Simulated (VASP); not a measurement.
# Zr2TiC3 (P-3m1) in VASP: a series of runs, part 2 of 2

VASP 6.6.1. Earlier steps stand in the parts before.

**4. Single point, PBE**

INCAR

```
  PREC = Accurate
  ENCUT = 520
  EDIFF = 1E-6
  ISMEAR = 0
  SIGMA = 0.2
  LREAL = F
  LASPH = T
  NELM = 80
  ALGO = Normal
  ISIF = 2
  LWAVE = F
  LCHARG = F
  GGA = PE
  NBANDS = 60
```

KPOINTS

```
regular mesh
0
Gamma
  6 6 2
```

POSCAR

```
Zr2TiC3
1.0
    3.2534536308      0.0000000000      0.0000000000
   -1.6267268154      2.8175734943      0.0000000000
    0.0000000000      0.0000000000     15.8517925115
Zr Ti C
4 2 6
Direct
    0.6666666667      0.3333333333      0.0867980714
    0.6666666667      0.3333333333      0.5867980714
    0.3333333333      0.6666666667      0.4132019286
    0.3333333333      0.6666666667      0.9132019286
    1.0000000000      1.0000000000      0.2500000000
    1.0000000000      1.0000000000      0.7500000000
    0.6666666667      0.3333333333      0.3265724051
    0.6666666667      0.3333333333      0.8265724051
    0.0000000000      0.0000000000      0.0000000000
    1.0000000000      0.0000000000      0.5000000000
    0.3333333333      0.6666666667      0.1734275949
    0.3333333333      0.6666666667      0.6734275949
```

Run with:

```console
cat potpaw_PBE.64/Zr_sv/POTCAR potpaw_PBE.64/Ti_sv/POTCAR potpaw_PBE.64/C/POTCAR > POTCAR
mpirun -np 1 vasp_std > vasp.out
```

Run time: 2.2 min. Hardware: 1 thread of Intel Xeon Platinum 8375C at 2.90GHz (Ice Lake), shared host; peak memory 0.29 GiB.

It converged, with:

* Free energy: -114.6441 eV
* Pressure: 0.3 GPa
* Largest force: 0.030 eV/Å
* Band gap on the k mesh: zero (bands 48 and 49 overlap by 1.12 eV)

Forces in eV/Å, atoms in the order of the input:
```
Zr   0.000  0.000 -0.014
Zr   0.000  0.000 -0.014
Zr   0.000  0.000  0.014
Zr   0.000  0.000  0.014
Ti   0.000  0.000  0.000
Ti   0.000  0.000  0.000
C    0.000  0.000 -0.030
C    0.000  0.000 -0.030
C    0.000  0.000  0.000
C    0.000  0.000  0.000
C    0.000  0.000  0.030
C    0.000  0.000  0.030
```

Stress tensor (GPa, compression positive):
```
 0.78  0.00  0.00
 0.00  0.78  0.00
 0.00  0.00 -0.55
```

Levels at points of the mesh, in eV from the Fermi level:
| k point | band 45 | band 46 | band 47 | band 48 | band 49 | band 50 | band 51 | band 52 |
| --- | --- | --- | --- | --- | --- | --- | --- | --- |
| (0.00, 0.00, 0.00) | -0.74 | 0.86 | 0.86 | 0.96 | 1.15 | 1.15 | 1.19 | 1.19 |
| (0.50, 0.00, 0.00) | -1.67 | -1.17 | -0.93 | -0.01 | 0.08 | 0.65 | 0.89 | 2.23 |
| (0.00, 0.00, 0.50) | 0.21 | 0.21 | 0.21 | 0.21 | 1.07 | 1.07 | 1.07 | 1.07 |
| (0.50, 0.00, 0.50) | -1.78 | -1.78 | -0.34 | -0.34 | 0.23 | 0.23 | 1.58 | 1.58 |

Caveat: the k points lie up to 0.37 Å⁻¹ apart, too coarse for converged energies and pressures of a metal.

**5. Relaxation of cell and atoms, PBE**

This run uses another cell than the first one, of 14.42 Å³/atom.

INCAR

```
SYSTEM = Zr2TiC3
  PREC = Accurate
  ENCUT = 600
  EDIFF = 1E-7
  ISMEAR = 0
  SIGMA = 0.1
  LREAL = .False.
  LASPH = .True.
  NELM = 80
  ALGO = Normal
  ISIF = 3
  LWAVE = .False.
  LCHARG = .False.
  GGA = PE
  IBRION = 2
  NSW = 90
  EDIFFG = -0.04
```

KPOINTS

```
Automatic mesh
0
Gamma
  6 6 2
  0 0 0
```

POSCAR

```
Zr2TiC3
1.0
    3.4424098100      0.0000000000      0.0000000000
   -1.7212049100      2.9812143500      0.0000000000
    0.0000000000      0.0000000000      8.4321475300
Zr Ti C
2 1 3
Direct
    0.6666666700      0.3333333300      0.1666666700
    0.3333333300      0.6666666700      0.8333333300
    0.0000000000      0.0000000000      0.5000000000
    0.6666666700      0.3333333300      0.6666666700
    0.0000000000      0.0000000000      0.0000000000
    0.3333333300      0.6666666700      0.3333333300
```

Run with:

```console
cat potpaw_PBE.64/Zr_sv/POTCAR potpaw_PBE.64/Ti_sv/POTCAR potpaw_PBE.64/C/POTCAR > POTCAR
mpirun -np 1 vasp_std > vasp.out
```

Run time: 6.5 min. Hardware: 1 thread of Intel Xeon Platinum 8375C at 2.90GHz (Ice Lake), shared host; peak memory 0.25 GiB.

Results (log left out):

```
Free energy                           : -57.3449 eV
Relaxed volume                        : 12.11 Å³/atom
Relaxed cell                          : a = 3.256 Å, b = 3.256 Å, c = 7.914 Å, α = 90.00°, β = 90.00°, γ = 120.00°
Space group after relaxing (to 0.1 Å) : P-3m1 (No. 164)
Energy gained by relaxing             : 247.2 meV/atom
Ionic steps                           : 10
Pressure after relaxing               : 0.1 GPa
Largest force after relaxing          : 0.035 eV/Å
Band gap on the k mesh                : zero (bands 24 and 25 overlap by 0.99 eV)
```

Forces on the atoms (eV/Å):
```
Zr   0.000  0.000  0.035
Zr   0.000  0.000 -0.035
Ti   0.000  0.000  0.000
C    0.000  0.000  0.017
C    0.000  0.000  0.000
C    0.000  0.000 -0.017
```

The path:
```csv
step,energy change (eV),largest force (eV/Å),pressure (GPa),volume (Å³)
1,0.0000,0.7196,-26.65,86.54
2,0.9559,2.0869,67.30,59.83
3,-1.3240,1.2736,-1.02,73.50
4,-1.3273,1.2973,0.46,73.01
5,-1.3273,1.3099,1.25,72.76
6,-1.4606,0.5620,1.37,72.38
7,-1.4789,0.2158,1.64,72.18
8,-1.4770,0.1034,-2.39,73.45
9,-1.4833,0.0744,-0.22,72.75
10,-1.4835,0.0353,0.12,72.64
```

Final structure:
```
Zr Ti C
1.0
     3.25563    0.00000    0.00000
    -1.62781    2.81946    0.00000
     0.00000    0.00000    7.91367
Zr Ti C
2 1 3
Direct
  0.66667 0.33333 0.17343
  0.33333 0.66667 0.82657
  0.00000 0.00000 0.50000
  0.66667 0.33333 0.65291
  0.00000 0.00000 0.00000
  0.33333 0.66667 0.34709
```

Levels at points of the mesh, in eV from the Fermi level:
```csv
k point,band 21,band 22,band 23,band 24,band 25,band 26,band 27,band 28
"(0.00, 0.00, 0.00)",-2.30,0.85,0.85,0.97,1.14,1.14,1.22,2.16
"(0.50, 0.00, 0.00)",-2.30,-2.29,-1.68,-0.03,0.08,2.23,2.56,2.86
"(0.00, 0.00, 0.50)",-0.94,-0.94,-0.75,-0.75,1.18,1.18,2.00,2.08
"(0.50, 0.00, 0.50)",-2.47,-1.94,-1.19,-0.95,0.65,0.88,2.59,2.93
```

Caveat: the k points lie up to 0.40 Å⁻¹ apart in the final cell, too coarse for converged energies and pressures of a metal; the volume moved by over 15 % at a fixed basis, so the end points are rough.

**6. Summary**

| task | cell | cutoff (eV) | smearing | gap on the mesh (eV) | pressure (GPa) | largest force (eV/Å) |
| --- | --- | --- | --- | --- | --- | --- |
| single point | a = 3.258, b = 3.258, c = 7.913 Å, angles 90.0, 90.0, 120.0°, 6 atoms, atomic positions A | 520 | gaussian 0.1 eV | none | -0.1 | 0.01 |
| single point | a = 3.442, b = 3.442, c = 8.432 Å, angles 90.0, 90.0, 120.0°, 6 atoms, atomic positions B | 520 | gaussian 0.1 eV | none | -26.6 | 0.72 |
| single point | a = 3.253, b = 3.253, c = 15.852 Å, angles 90.0, 90.0, 120.0°, 12 atoms, atomic positions C | 520 | gaussian 0.2 eV | none | 0.3 | 0.03 |
| relaxation of cell and atoms | relaxed from a = 3.442, b = 3.442, c = 8.432 Å, angles 90.0, 90.0, 120.0°, 6 atoms, atomic positions B | 600 | gaussian 0.1 eV | none | 0.1 | 0.04 |

Alike in all rows: level PBE; potentials or basis VASP PAW PBE potentials, release 64 (Zr_sv, Ti_sv, C); no spin polarisation; k mesh 6 × 6 × 2.

Caveats: all runs use coarse meshes; the volume moved by over 15 % at a fixed basis, so the end points are rough (at least some runs).

Total energies depend on the potentials used, so only differences within one code and one set of settings carry meaning.
